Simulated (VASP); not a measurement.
Write the native input for VASP 6.6.1 that does the following.

```yaml
Task: single point
Functional: PBE
Potentials_or_basis: VASP PAW PBE potentials, release 64 (Al, N)
Cutoff: 520 eV
k_mesh: 9 × 9 × 1
Occupations: gaussian, width 0.02 eV
Spin: no spin polarisation
Dipole_correction: yes
Further_INCAR_settings: ALGO = Normal; EDIFF = 1e-06; NBANDS = 11; NELMDL = -8
```

The structure of AlN lies in POSCAR:

```
AlN
1.0
    2.9310000000      0.0000000000      0.0000000000
   -1.4655000000      2.5383204585      0.0000000000
    0.0000000000      0.0000000000     28.0000000000
Al N
1 1
Direct
    0.3333333333      0.6666666667      0.5101964286
    0.6666666667      0.3333333333      0.4898035714
```

The input as run:

INCAR

```
PREC = Accurate ; ENCUT = 520
EDIFF = 1E-6 ; ISMEAR = 0
SIGMA = 0.02 ; LREAL = F
LASPH = T ; NELM = 120
ALGO = Normal ; ISIF = 2
LWAVE = F ; LCHARG = F
LDIPOL = T ; IDIPOL = 3
DIPOL = 0.5 0.5 0.500 ; GGA = PE
NBANDS = 11 ; GGA_COMPAT = F
NELMDL = -8
```

KPOINTS

```
Automatic mesh
0
Gamma
  9 9 1
```

Potentials or basis: VASP PAW PBE potentials, release 64 (Al, N).

Command:

```console
$ cat potpaw_PBE.64/Al/POTCAR potpaw_PBE.64/N/POTCAR > POTCAR
$ mpirun -np 1 vasp_std > vasp.out
```

Results of the run:

```yaml
Largest_force: 2.655 eV/Å
Band_gap_on_the_k_mesh: 1.12 eV
```

Wall time 41 s on 1 thread of Intel Xeon 8481C (shared host), peak memory 0.33 GiB.
